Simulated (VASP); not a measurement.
# MgCd2O3 in VASP: further runs

The runs below take MgCd2O3 through single point, relaxation of cell and atoms, with PBE.

Program: VASP 6.6.1. These are calculated values, not measurements. Logs are shortened: lines on timing, memory, paths and dates and some standing lists are left out, and cuts for length are marked.

## (1) The cell of the first run

It takes space group P6/mmm (No. 191, hexagonal). The conventional cell has a = 4.938 Å, b = 4.938 Å, c = 4.030 Å, α = 90.00°, β = 90.00°, γ = 120.00°. Within 2.7 Å of Mg (site symmetry 6/mmm) lie 2 O at 2.02 Å. Within 2.7 Å of Cd (site symmetry -6m2) lie 2 O at 2.02 Å. O (site symmetry -6m2) has 2 Cd at 2.02 Å within 2.7 Å. O (site symmetry 6/mmm) has 2 Mg at 2.02 Å within 2.7 Å.

The cell was generated, and may not be a known phase.

## (2) Single point, PBE

INCAR reads:

```
ALGO     = Normal         # electronic algorithm
EDIFF    = 1E-6           # SCF threshold, eV
ENCUT    = 600            # plane-wave cutoff, eV
GGA      = PE             # functional
GGA_COMPAT= F            
ISIF     = 2              # what is computed and relaxed
ISMEAR   = 0              # smearing method
LASPH    = T              # aspherical terms in the spheres
LCHARG   = F              # write CHGCAR
LREAL    = F              # projectors in reciprocal space
LWAVE    = F              # write WAVECAR
NBANDS   = 31             # bands
NELM     = 120            # most SCF steps
PREC     = Accurate       # precision mode
SIGMA    = 0.15           # smearing width, eV
```

KPOINTS reads:

```
k-points
0
Gamma
  3 3 3
```

POSCAR reads:

```
MgCd2O3
1.0
    4.9377941936     -0.0000000030      0.0000000000
   -2.4688970942      4.2762552118      0.0000000000
    0.0000000000      0.0000000000      4.0300851763
Mg Cd O
1 2 3
Direct
    0.0000000000      0.0000000000      0.5000000000
    0.3333333333      0.6666666667      0.0000000000
    0.6666666667      0.3333333333      0.0000000000
    0.3333333333      0.6666666667      0.5000000000
    0.6666666667      0.3333333333      0.5000000000
    0.0000000000      0.0000000000      0.0000000000
```

Potentials or basis: VASP PAW PBE potentials, release 64 (Mg, Cd, O).

Command:

```sh
> cat potpaw_PBE.64/Mg/POTCAR potpaw_PBE.64/Cd/POTCAR potpaw_PBE.64/O/POTCAR > POTCAR
> mpirun -np 1 vasp_std > vasp.out
```

OUTCAR:

```text
EDIFF = 1E-6
   ENCUT = 600
   GGA = PE
   ISIF = 2
   ISMEAR = 0
   LASPH = T
   LREAL = F
   NELM = 120
   PREC = Accurate

 ion  position               nearest neighbor table
   1  0.000  0.000  0.500-   6 2.02   6 2.02   2 3.49   2 3.49   3 3.49   3 3.49   2 3.49   2 3.49
                             3 3.49   3 3.49   3 3.49   3 3.49   2 3.49   2 3.49
   2  0.333  0.667  0.000-   4 2.02   4 2.02   3 2.85   6 2.85   3 2.85   6 2.85   6 2.85   3 2.85
                             1 3.49   1 3.49   1 3.49   1 3.49   1 3.49   1 3.49
   3  0.667  0.333  0.000-   5 2.02   5 2.02   2 2.85   6 2.85   2 2.85   6 2.85   6 2.85   2 2.85
                             1 3.49   1 3.49   1 3.49   1 3.49   1 3.49   1 3.49
   4  0.333  0.667  0.500-   2 2.02   2 2.02
   5  0.667  0.333  0.500-   3 2.02   3 2.02
   6  0.000  0.000  0.000-   1 2.02   1 2.02   3 2.85   2 2.85   2 2.85   3 2.85   3 2.85   2 2.85

  LATTYP: Found a hexagonal cell.
 ALAT       =     4.9377941936
 C/A-ratio  =     0.8161711522

  Lattice vectors:

 A1 = (   4.9377941936,  -0.0000000030,   0.0000000000)
 A2 = (  -2.4688970942,   4.2762552118,   0.0000000000)
 A3 = (   0.0000000000,   0.0000000000,   4.0300851763)

Analysis of symmetry for initial positions (statically):
=====================================================================
 Subroutine PRICEL returns:
 Original cell was already a primitive cell.

 Routine SETGRP: Setting up the symmetry group for a
 hexagonal supercell.

 Subroutine GETGRP returns: Found 24 space group operations
 (whereof 24 operations were pure point group operations)
 out of a pool of 24 trial point group operations.

The static configuration has the point symmetry D_6h.

Analysis of symmetry for dynamics (positions and initial velocities):
=====================================================================
 Subroutine PRICEL returns:
 Original cell was already a primitive cell.

 Routine SETGRP: Setting up the symmetry group for a
 hexagonal supercell.

 Subroutine GETGRP returns: Found 24 space group operations
 (whereof 24 operations were pure point group operations)
 out of a pool of 24 trial point group operations.

The dynamic configuration has the point symmetry D_6h.

 Subroutine INISYM returns: Found 24 space group operations
 (whereof 24 operations are pure point group operations),
 and found     1 'primitive' translations

----------------------------------------------------------------------------------------

                                     Primitive cell
[... 84 lines left out ...]
   IBRION =     -1    ionic relax: 0-MD 1-quasi-New 2-CG
   NFREE  =      0    steps in history (QN), initial steepest desc. (CG)
   ISIF   =      2    stress and relaxation
   ISYM   =      2    0-nonsym 1-usesym 2-fastsym
   POTIM  = 0.5000    time-step for ionic-motion
   TEBEG  =    0.0;   TEEND  =   0.0 temperature during run
   PSTRESS=    0.0 pullay stress
   NELECT =      44.0000    total number of electrons
   NUPDOWN=      -1.0000    fix difference up-down
   EMIN   =  10.00;   EMAX   =-10.00  energy-range for DOS
   EFERMI =   0.00;   METHOD = LEGACY
   ISMEAR =     0;   SIGMA  =   0.15  broadening in eV -4-tet -1-fermi 0-gaus
   EFERMI_NEDOS =   21; number of points for ismear=-14 and -15
   IALGO  =     38    algorithm
   IMIX   =      4    mixing-type and parameters
     AMIX     =   0.40;   BMIX     =  1.00
     AMIX_MAG =   1.60;   BMIX_MAG =  1.00
  volume/ion in A,a.u.               =      14.18        95.71
  Fermi-wavevector in a.u.,A,eV,Ry     =   1.313980  2.483062 23.491052  1.726544
  Thomas-Fermi vector in A             =   2.444265
   LORBIT       =      0    0 simple, 1 ext, 2 COOP (PROOUT), +10 PAW based schemes
   GGA     = PE    functional components
   LHFCALC =     F    Hartree Fock is set to
   AEXX    =    0.0000 exact exchange contribution
   IVDW    =     0    specifies the selected vdW correction
   LEPSILON=     F    determine dielectric tensor
   LRPA    =     F    only Hartree local field effects (RPA)
 non-spin polarized calculation
 Gauss-broadening in eV      SIGMA  =   0.15
  energy-cutoff  :      600.00
  volume of cell :       85.10
 maximum number of plane-waves:      2865
 NGX is ok and might be reduce to    40

 number of electron      43.9999999 magnetization

 Free energy of the ion-electron system (eV)
  ---------------------------------------------------
  ext. energy  EPLUGINS =         0.00000000
  ---------------------------------------------------
  free energy    TOTEN  =       -23.53881012 eV

  energy without entropy =      -23.52847293  energy(sigma->0) =      -23.53364153

 E-fermi :   1.7945     XC(G=0): -10.5124

 val. band max:        1.7214655270   @ k =   0.3333   0.3333   0.3333
 cond. band min:       2.6206815283   @ k =   0.3333   0.0000   0.0000
 fundamental gap:      0.8992160013
 Fermi energy:         1.7944521404

 k-point     1 :       0.0000    0.0000    0.0000
  band No.  band energies     occupation
      1     -15.6825      2.00000
      2     -14.9658      2.00000
      3     -14.8624      2.00000
      4      -6.3664      2.00000
      5      -6.3664      2.00000
      6      -6.1806      2.00000
[... 193 lines left out ...]
     30      11.4294      0.00000
     31      14.0295      0.00000

------------------------ aborting loop because EDIFF is reached ----------------------------------------

  FORCE on cell =-STRESS in cart. coord.  units (eV):
  Direction    XX          YY          ZZ          XY          YZ          ZX
  --------------------------------------------------------------------------------------
  -------------------------------------------------------------------------------------
  Total        0.0689636      0.0689636      1.4351736      0.0000000     -0.0000000      0.0000000
  in kB        1.2984329      1.2984329     27.0211719      0.0000000     -0.0000000      0.0000000
  external PRESSURE =       9.8726792 kB  Pullay stress =       0.0000000 kB

 VOLUME and BASIS-vectors are now :
 -----------------------------------------------------------------------------
  energy-cutoff  :      600.00
  volume of cell :       85.10
      direct lattice vectors                 reciprocal lattice vectors
     4.937794194 -0.000000003  0.000000000     0.202519579  0.116924733  0.000000000
    -2.468897094  4.276255212  0.000000000     0.000000000  0.233849467  0.000000000
     0.000000000  0.000000000  4.030085176     0.000000000  0.000000000  0.248133713

 POSITION                                       TOTAL-FORCE (eV/Angst)
 -----------------------------------------------------------------------------------
      0.00000      0.00000      2.01504         0.000000      0.000000     -0.000000
      0.00000      2.85084      0.00000         0.000000     -0.000000      0.000000
      2.46890      1.42542      0.00000        -0.000000      0.000000     -0.000000
      0.00000      2.85084      2.01504        -0.000000     -0.000000     -0.000000
      2.46890      1.42542      2.01504         0.000000      0.000000     -0.000000
      0.00000      0.00000      0.00000         0.000000      0.000000     -0.000000
 -----------------------------------------------------------------------------------
    total drift:                                0.000000     -0.000000     -0.000000

  FREE ENERGIE OF THE ION-ELECTRON SYSTEM (eV)
  ---------------------------------------------------
  free  energy   TOTEN  =       -23.5388101201 eV

  energy  without entropy=      -23.5284729327  energy(sigma->0) =      -23.53364153
```

stdout:

```text
POSCAR found type information on POSCAR MgCdO
 POSCAR found :  3 types and       6 ions
 scaLAPACK will be used
 LDA part: xc-table for (Slater+PW92), standard interpolation
 POSCAR, INCAR and KPOINTS ok, starting setup
 FFT: planning ... GRIDC
 FFT: planning ... GRID_SOFT
 FFT: planning ... GRID
 WAVECAR not read
 entering main loop
```

Run time: 23 s. Hardware: 1 thread of Intel Xeon (Emerald Rapids), shared host; peak memory 0.22 GiB.

What came out:

```yaml
Free_energy: -23.5388 eV
Pressure: 1.0 GPa
Band_gap_on_the_k_mesh: zero (bands 22 and 23 overlap by 0.58 eV)
```

Caveat: the k points lie up to 0.52 Å⁻¹ apart, too coarse for converged energies and pressures of a metal; semilocal functionals underestimate gaps, and a narrow one can read as zero.

(Part 1 of 3 ends here.)

The gap in the log of VASP goes by the Fermi energy; the results here count the filled bands.